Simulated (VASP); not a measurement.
# V in VASP: a series of runs

V is run at these levels: PBE; tasks: single point.

All numbers are computed with VASP 6.6.1; they aren't measurements. Logs are shortened: lines on timing, memory, paths and dates and some standing lists are left out, and cuts for length are marked.

### 1 The cell of the first run

The cell holds a slab with vacuum, 3 atoms: a = 2.997 Å, b = 2.997 Å, c = 18.997 Å, α = 90.00°, β = 90.00°, γ = 90.00°.

### 2 Single point, PBE

File INCAR:

```
SYSTEM = V
PREC = Accurate
ENCUT = 400
EDIFF = 1E-6
ISMEAR = -1
SIGMA = 0.05
LREAL = .FALSE.
LASPH = .TRUE.
NELM = 120
ALGO = Normal
ISIF = 2
LWAVE = .FALSE.
LCHARG = .TRUE.
GGA = PE
LELF = .TRUE.
LVHAR = .TRUE.
NBANDS = 26
GGA_COMPAT = .FALSE.
NELMDL = -8
```

File KPOINTS:

```
Automatic mesh
0
G
  11 11 1
  0 0 0
```

File POSCAR:

```
V
1.0
    2.9970992482      0.0000000000      0.0000000000
    0.0000000000      2.9970992482      0.0000000000
    0.0000000000      0.0000000000     18.9971000000
V
3
Direct
    0.0000000000      0.0000000000      0.4310457859
    0.5000000000      0.5000000000      0.4999999976
    0.0000000000      0.0000000000      0.5689542165
```

Potentials or basis: VASP PAW PBE potentials, release 64 (V_sv).

Started as:

```bash
$ cat potpaw_PBE.64/V_sv/POTCAR > POTCAR
$ mpirun -np 1 vasp_std > vasp.out
```

OUTCAR:

```text
SYSTEM = V
   PREC = Accurate
   ENCUT = 400
   EDIFF = 1E-6
   ISMEAR = -1
   LREAL = .FALSE.
   LASPH = .TRUE.
   NELM = 120
   ISIF = 2
   GGA = PE
   NELMDL = -8

 ion  position               nearest neighbor table
   1  0.000  0.000  0.431-   2 2.49   2 2.49   2 2.49   2 2.49   3 2.62
   2  0.500  0.500  0.500-   1 2.49   1 2.49   1 2.49   1 2.49   3 2.49   3 2.49   3 2.49   3 2.49

   3  0.000  0.000  0.569-   2 2.49   2 2.49   2 2.49   2 2.49   1 2.62

  LATTYP: Found a simple tetragonal cell.
 ALAT       =     2.9970992482
 C/A-ratio  =     6.3384954674

  Lattice vectors:

 A1 = (   2.9970992482,   0.0000000000,   0.0000000000)
 A2 = (   0.0000000000,   2.9970992482,   0.0000000000)
 A3 = (   0.0000000000,   0.0000000000,  18.9971000000)

Analysis of symmetry for initial positions (statically):
=====================================================================
 Subroutine PRICEL returns:
 Original cell was already a primitive cell.

 Routine SETGRP: Setting up the symmetry group for a
 simple tetragonal supercell.

 Subroutine GETGRP returns: Found 16 space group operations
 (whereof 16 operations were pure point group operations)
 out of a pool of 16 trial point group operations.

The static configuration has the point symmetry D_4h.

Analysis of symmetry for dynamics (positions and initial velocities):
=====================================================================
 Subroutine PRICEL returns:
 Original cell was already a primitive cell.

 Routine SETGRP: Setting up the symmetry group for a
 simple tetragonal supercell.

 Subroutine GETGRP returns: Found 16 space group operations
 (whereof 16 operations were pure point group operations)
 out of a pool of 16 trial point group operations.

The dynamic configuration has the point symmetry D_4h.

 Subroutine INISYM returns: Found 16 space group operations
 (whereof 16 operations are pure point group operations),
 and found     1 'primitive' translations

----------------------------------------------------------------------------------------

                                     Primitive cell

  volume of cell :     170.6434

  direct lattice vectors                    reciprocal lattice vectors
     2.997099248  0.000000000  0.000000000     0.333655951  0.000000000  0.000000000
     0.000000000  2.997099248  0.000000000     0.000000000  0.333655951  0.000000000
     0.000000000  0.000000000 18.997100000     0.000000000  0.000000000  0.052639613

  length of vectors
     2.997099248  2.997099248 18.997100000     0.333655951  0.333655951  0.052639613

  position of ions in fractional coordinates (direct lattice)
     0.000000000  0.000000000  0.431045786
     0.500000000  0.500000000  0.499999998
     0.000000000  0.000000000  0.568954217

  ion indices of the primitive-cell ions
   primitive index   ion index
                 1           1
                 2           2
                 3           3

----------------------------------------------------------------------------------------

 KPOINTS: Automatic mesh

Automatic generation of k-mesh.
 Grid dimensions read from file:
 generate k-points for:   11   11    1

 Generating k-lattice:

  Cartesian coordinates                     Fractional coordinates (reciprocal lattice)
     0.030332359  0.000000000  0.000000000     0.090909091  0.000000000  0.000000000
     0.000000000  0.030332359  0.000000000     0.000000000  0.090909091  0.000000000
     0.000000000  0.000000000  0.052639613     0.000000000  0.000000000  1.000000000

  Length of vectors
     0.030332359  0.030332359  0.052639613

  Shift w.r.t. Gamma in fractional coordinates (k-lattice)
     0.000000000  0.000000000  0.000000000

 Subroutine IBZKPT returns following result:
 ===========================================

 Found     21 irreducible k-points:

 Following reciprocal coordinates:
            Coordinates               Weight
  0.000000  0.000000  0.000000      1.000000
  0.090909  0.000000  0.000000      4.000000
  0.181818  0.000000  0.000000      4.000000
  0.272727  0.000000  0.000000      4.000000
  0.363636  0.000000  0.000000      4.000000
  0.454545  0.000000  0.000000      4.000000
[... 13 lines left out ...]
  0.454545  0.363636  0.000000      8.000000
  0.454545  0.454545  0.000000      4.000000
   k-points           NKPTS =     21   k-points in BZ     NKDIM =     21   number of bands    NBANDS=     26
   number of dos      NEDOS =    301   number of ions     NIONS =      3
   total plane-waves  NPLWV =  50400
   dimension x,y,z NGX =    20 NGY =   20 NGZ =  126
   dimension x,y,z NGXF=    40 NGYF=   40 NGZF=  252
   ions per type =               3
   NGX,Y,Z   is equivalent  to a cutoff of  11.09, 11.09, 11.03 a.u.
   NGXF,Y,Z  is equivalent  to a cutoff of  22.19, 22.19, 22.05 a.u.
 SYSTEM =  V
   PREC   = accura    normal or accurate (medium, high low for compatibility)
   ISTART =      0    job   : 0-new  1-cont  2-samecut
   ICHARG =      2    charge: 1-file 2-atom 10-const
   ISPIN  =      1    spin polarized calculation?
   LNONCOLLINEAR =      F non collinear calculations
   LSORBIT =      F    spin-orbit coupling
   LASPH  =      T    aspherical Exc in radial PAW
   ENCUT  =  400.0 eV  29.40 Ry    5.42 a.u.   4.89  4.89 30.98*2*pi/ulx,y,z
   NELM   =    120;   NELMIN=  2; NELMDL= -8     # of ELM steps
   EDIFF  = 0.1E-05   stopping-criterion for ELM
   LREAL  =      F    real-space projection
   EDIFFG = 0.1E-04   stopping-criterion for IOM
   NSW    =      0    number of steps for IOM
   IBRION =     -1    ionic relax: 0-MD 1-quasi-New 2-CG
   NFREE  =      0    steps in history (QN), initial steepest desc. (CG)
   ISIF   =      2    stress and relaxation
   ISYM   =      2    0-nonsym 1-usesym 2-fastsym
   POTIM  = 0.5000    time-step for ionic-motion
   TEBEG  =    0.0;   TEEND  =   0.0 temperature during run
   PSTRESS=    0.0 pullay stress
   NELECT =      39.0000    total number of electrons
   NUPDOWN=      -1.0000    fix difference up-down
   EMIN   =  10.00;   EMAX   =-10.00  energy-range for DOS
   EFERMI =   0.00;   METHOD = LEGACY
   ISMEAR =    -1;   SIGMA  =   0.05  broadening in eV -4-tet -1-fermi 0-gaus
   EFERMI_NEDOS =   21; number of points for ismear=-14 and -15
   IALGO  =     38    algorithm
   IMIX   =      4    mixing-type and parameters
     AMIX     =   0.40;   BMIX     =  1.00
     AMIX_MAG =   1.60;   BMIX_MAG =  1.00
  volume/ion in A,a.u.               =      56.88       383.85
  Fermi-wavevector in a.u.,A,eV,Ry     =   1.000921  1.891467 13.630902  1.001843
  Thomas-Fermi vector in A             =   2.133309
   LORBIT       =      0    0 simple, 1 ext, 2 COOP (PROOUT), +10 PAW based schemes
   GGA     = PE    functional components
   LHFCALC =     F    Hartree Fock is set to
   AEXX    =    0.0000 exact exchange contribution
   IVDW    =     0    specifies the selected vdW correction
   LEPSILON=     F    determine dielectric tensor
   LRPA    =     F    only Hartree local field effects (RPA)
 non-spin polarized calculation
  energy-cutoff  :      400.00
  volume of cell :      170.64
 maximum number of plane-waves:      3118
 NGX is ok and might be reduce to    20

 number of electron      39.0000033 magnetization

 Free energy of the ion-electron system (eV)
  ---------------------------------------------------
  ext. energy  EPLUGINS =         0.00000000
  ---------------------------------------------------
  free energy    TOTEN  =       -24.26063045 eV

  energy without entropy =      -24.23350140  energy(sigma->0) =      -24.24706592

 E-fermi :  -0.3100     XC(G=0):  -4.1785

 val. band max:       -0.3228517178   @ k =   0.4545   0.2727   0.0000
 cond. band min:      -0.2676623420   @ k =   0.1818   0.1818   0.0000
 fundamental gap:      0.0551893759
 Fermi energy:        -0.3100049498

 k-point     1 :       0.0000    0.0000    0.0000
  band No.  band energies     occupation
      1     -64.5298      2.00000
      2     -64.4380      2.00000
      3     -63.8400      2.00000
      4     -38.5854      2.00000
      5     -38.3851      2.00000
      6     -38.3837      2.00000
[... 18 lines left out ...]
     25       1.2307      0.00000
     26       1.5241      0.00000

 k-point     2 :       0.0909    0.0000    0.0000
  band No.  band energies     occupation
      1     -64.5248      2.00000
      2     -64.4367      2.00000
      3     -63.8428      2.00000
      4     -38.6081      2.00000
      5     -38.3869      2.00000
      6     -38.3724      2.00000
[... 18 lines left out ...]
     25       1.1362      0.00000
     26       1.6126      0.00000

 k-point     3 :       0.1818    0.0000    0.0000
  band No.  band energies     occupation
      1     -64.5110      2.00000
      2     -64.4334      2.00000
      3     -63.8505      2.00000
      4     -38.6579      2.00000
      5     -38.4017      2.00000
      6     -38.3552      2.00000
[... 18 lines left out ...]
     25       1.0762      0.00000
     26       1.7666      0.00000

 k-point     4 :       0.2727    0.0000    0.0000
  band No.  band energies     occupation
      1     -64.4924      2.00000
      2     -64.4291      2.00000
      3     -63.8612      2.00000
      4     -38.7099      2.00000
      5     -38.4506      2.00000
      6     -38.3499      2.00000
[... 18 lines left out ...]
     25       1.3757      0.00000
     26       1.7630      0.00000
[... 409 lines left out ...]
      1     -64.4530      2.00000
      2     -64.4123      2.00000
      3     -63.8656      2.00000
      4     -38.6712      2.00000
      5     -38.6098      2.00000
      6     -38.4436      2.00000
[... 18 lines left out ...]
     25       1.4907      0.00000
     26       2.0694      0.00000

 k-point    20 :       0.4545    0.3636    0.0000
  band No.  band energies     occupation
      1     -64.4490      2.00000
      2     -64.4101      2.00000
      3     -63.8646      2.00000
      4     -38.6800      2.00000
      5     -38.6150      2.00000
      6     -38.4914      2.00000
[... 18 lines left out ...]
     25       1.6026      0.00000
     26       1.9783      0.00000

 k-point    21 :       0.4545    0.4545    0.0000
  band No.  band energies     occupation
      1     -64.4463      2.00000
      2     -64.4079      2.00000
      3     -63.8621      2.00000
      4     -38.6597      2.00000
      5     -38.6516      2.00000
      6     -38.5418      2.00000
[... 18 lines left out ...]
     25       1.9895      0.00000
     26       2.0628      0.00000

------------------------ aborting loop because EDIFF is reached ----------------------------------------

  FORCE on cell =-STRESS in cart. coord.  units (eV):
  Direction    XX          YY          ZZ          XY          YZ          ZX
  --------------------------------------------------------------------------------------
  -------------------------------------------------------------------------------------
  Total       -2.0701655     -2.0701655     -0.3119047      0.0000000      0.0000000      0.0000000
  in kB      -19.4368591    -19.4368591     -2.9284842      0.0000000      0.0000000      0.0000000
  external PRESSURE =     -13.9340674 kB  Pullay stress =       0.0000000 kB

 VOLUME and BASIS-vectors are now :
 -----------------------------------------------------------------------------
  energy-cutoff  :      400.00
  volume of cell :      170.64
      direct lattice vectors                 reciprocal lattice vectors
     2.997099248  0.000000000  0.000000000     0.333655951  0.000000000  0.000000000
     0.000000000  2.997099248  0.000000000     0.000000000  0.333655951  0.000000000
     0.000000000  0.000000000 18.997100000     0.000000000  0.000000000  0.052639613

 POSITION                                       TOTAL-FORCE (eV/Angst)
 -----------------------------------------------------------------------------------
      0.00000      0.00000      8.18862        -0.000000      0.000000     -0.041813
      1.49855      1.49855      9.49855         0.000000      0.000000      0.000000
      0.00000      0.00000     10.80848         0.000000     -0.000000      0.041813
 -----------------------------------------------------------------------------------
    total drift:                               -0.000000      0.000000      0.000016

  FREE ENERGIE OF THE ION-ELECTRON SYSTEM (eV)
  ---------------------------------------------------
  free  energy   TOTEN  =       -24.2606304510 eV

  energy  without entropy=      -24.2335013964  energy(sigma->0) =      -24.24706592
```

Wall time 2.5 min (1 thread of Intel Xeon 8481C, shared host); peak memory 0.23 GiB.

What came out:

* Free energy: -24.2606 eV
* Largest force: 0.042 eV/Å
* Band gap on the k mesh: zero (an odd number of electrons rules out a gap without spin polarisation)

Forces in eV/Å, atoms in the order of the input:
```
V    0.000  0.000 -0.042
V    0.000  0.000  0.000
V    0.000  0.000  0.042
```

Levels at points of the mesh, in eV from the Fermi level:
```tsv
k point	band 15	band 16	band 17	band 18	band 19	band 20	band 21	band 22	band 23	band 24
(0.00, 0.00, 0.00)	-3.24	-2.71	-0.90	-0.07	-0.06	0.18	0.34	0.34	0.38	0.38
```

Caveat: there is no dipole correction, which matters where the two faces differ.

### 3 Single point, PBE

File INCAR:

```
SYSTEM = V
ALGO     = Normal         ! electronic algorithm
DIPOL    = 0.5 0.5 0.500
EDIFF    = 1E-6           ! SCF threshold, eV
ENCUT    = 400            ! plane-wave cutoff, eV
GGA      = PE             ! functional
GGA_COMPAT= .FALSE.      
IDIPOL   = 3            
ISIF     = 2              ! what is computed and relaxed
ISMEAR   = -1             ! smearing method
LASPH    = .TRUE.         ! aspherical terms in the spheres
LCHARG   = .TRUE.         ! write CHGCAR
LDIPOL   = .TRUE.       
LELF     = .TRUE.         ! ELF
LREAL    = .FALSE.        ! projectors in reciprocal space
LVACPOTAV= .TRUE.       
LVHAR    = .TRUE.       
LWAVE    = .FALSE.        ! write WAVECAR
NBANDS   = 26             ! bands
NELM     = 120            ! most SCF steps
NELMDL   = -8           
PREC     = Accurate       ! precision mode
SIGMA    = 0.05           ! smearing width, eV
```

File KPOINTS:

```
k-points
0
G
  11 11 1
  0 0 0
```

File POSCAR:

```
V
1.0
    2.9970992482      0.0000000000      0.0000000000
    0.0000000000      2.9970992482      0.0000000000
    0.0000000000      0.0000000000     18.9971000000
V
3
Direct
    0.0000000000      0.0000000000      0.4211169271
    0.5000000000      0.5000000000      0.5000000000
    0.0000000000      0.0000000000      0.5788830729
```

Potentials or basis: VASP PAW PBE potentials, release 64 (V_sv).

Started as:

```bash
$ cat potpaw_PBE.64/V_sv/POTCAR > POTCAR
$ mpirun -np 1 vasp_std > vasp.out
```

Run time: 85 s. Hardware: 1 thread of Intel Xeon 8481C, shared host; peak memory 0.23 GiB.

Results (log left out):

```
Free energy            : -23.9740 eV
Largest force          : 1.271 eV/Å
Band gap on the k mesh : zero (an odd number of electrons rules out a gap without spin polarisation)
```

Forces on the atoms (eV/Å):
```
V    0.000  0.000  1.271
V    0.000  0.000  0.000
V    0.000  0.000 -1.271
```

Levels at points of the mesh, in eV from the Fermi level:
| k point | band 16 | band 17 | band 18 | band 19 | band 20 | band 21 | band 22 | band 23 |
| --- | --- | --- | --- | --- | --- | --- | --- | --- |
| (0.00, 0.00, 0.00) | -2.65 | -0.99 | -0.09 | -0.04 | 0.09 | 0.09 | 0.48 | 0.61 |

The gap in the log of VASP goes by the Fermi energy; the results here count the filled bands.